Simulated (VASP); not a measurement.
Crystal: AcSe.

```
CELL_PARAMETERS angstrom
4.66623 0.00000 0.00000
0.00000 4.66623 0.00000
0.00000 0.00000 7.70732
ATOMIC_POSITIONS crystal
Ac 0.00000 0.50000 0.00000
Ac 0.50000 0.00000 0.50000
Se 0.00000 0.00000 0.25000
Se 0.00000 0.00000 0.75000
```

```yaml
Program: VASP 6.6.1
Task: relaxation of shape and atoms at fixed volume
Functional: PBEsol
Potentials_or_basis: VASP PAW PBE potentials, release 64 (Ac, Se)
Cutoff: 600 eV
k_mesh: 8 × 8 × 4
Occupations: gaussian, width 0.05 eV
Spin: no spin polarisation
```

At the start: pressure -0.2 GPa; volume 41.95 Å³/atom.

**Question.** Where does the relaxation end?

**Answer.** Over 3 steps the energy falls by 2.2 meV/atom; space group P4_2/mmc (No. 131, to 0.1 Å) before and after.

Step by step:
```
step  energy change (eV)  largest force (eV/Å)  pressure (GPa)  volume (Å³)
   1              0.0000                0.0000           -0.22       167.82
   2             -0.0049                0.0000           -0.30       167.82
   3             -0.0088                0.0000           -0.44       167.82
```

Final structure:
```xyz
4
Lattice="4.6166 0.0000 0.0000 0.0000 4.6166 0.0000 0.0000 0.0000 7.8740" Properties=species:S:1:pos:R:3 pbc="T T T"
Ac    0.0000    2.3083    0.0000
Ac    2.3083    0.0000    3.9370
Se    0.0000    0.0000    1.9685
Se    0.0000    0.0000    5.9055
```

Caveat: the PAW data sets were made with another functional, which shifts forces and pressure a little.

Run time: the PBEsol cell relaxation behind this (4 atoms in its input) took 4.2 min on one MPI rank of Intel Xeon Platinum 8488C (Sapphire Rapids). The command was `mpirun -np 1 vasp_std > vasp.out`. The host was shared with other jobs.
